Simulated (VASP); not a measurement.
A run of VASP 6.6.1 is set up as follows.

File INCAR:

```
SYSTEM = Rb
ALGO = Normal ; DIPOL = 0.5 0.5 0.500
EDIFF = 1E-6 ; ENCUT = 520
GGA = PE ; IDIPOL = 3
ISIF = 2 ; ISMEAR = 0
LASPH = .TRUE. ; LCHARG = .TRUE.
LDIPOL = .TRUE. ; LELF = .TRUE.
LREAL = .FALSE. ; LVACPOTAV = .TRUE.
LVHAR = .TRUE. ; LWAVE = .FALSE.
NBANDS = 26 ; NELM = 60
PREC = Accurate ; SIGMA = 0.1
```

Contents of KPOINTS:

```
k-points
0
G
  21 21 1
  0 0 0
```

The input POSCAR:

```
Rb
1.0
    5.0882069800      0.0000000000      0.0000000000
   -2.5441034900      4.4065165000      0.0000000000
    0.0000000000      0.0000000000     32.6630871149
Rb
4
Direct
    0.6666666665      0.3333333335      0.3061559970
    0.3333333335      0.6666666670      0.4353853323
    0.6666666665      0.3333333335      0.5646146677
    0.3333333335      0.6666666670      0.6938440030
```

Potentials or basis: VASP PAW PBE potentials, release 64 (Rb_sv).

Launch:

```bash
$ cat potpaw_PBE.64/Rb_sv/POTCAR > POTCAR
$ mpirun -np 1 vasp_std > vasp.out
```

**Question.** What does it give for the largest force?

**Answer.** 0.022 eV/Å.

**Question.** What does it give for the band gap on the k mesh?

**Answer.** Zero (bands 18 and 19 overlap by 1.85 eV).

Forces on the atoms (eV/Å):
```
Rb   0.000  0.000  0.022
Rb   0.000  0.000 -0.006
Rb   0.000  0.000  0.006
Rb   0.000  0.000 -0.022
```

Time and hardware: the PBE single point behind this (4 atoms in its input) took 36 min on one MPI rank of Intel Xeon 8259CL. The host was shared, so the time is rough.
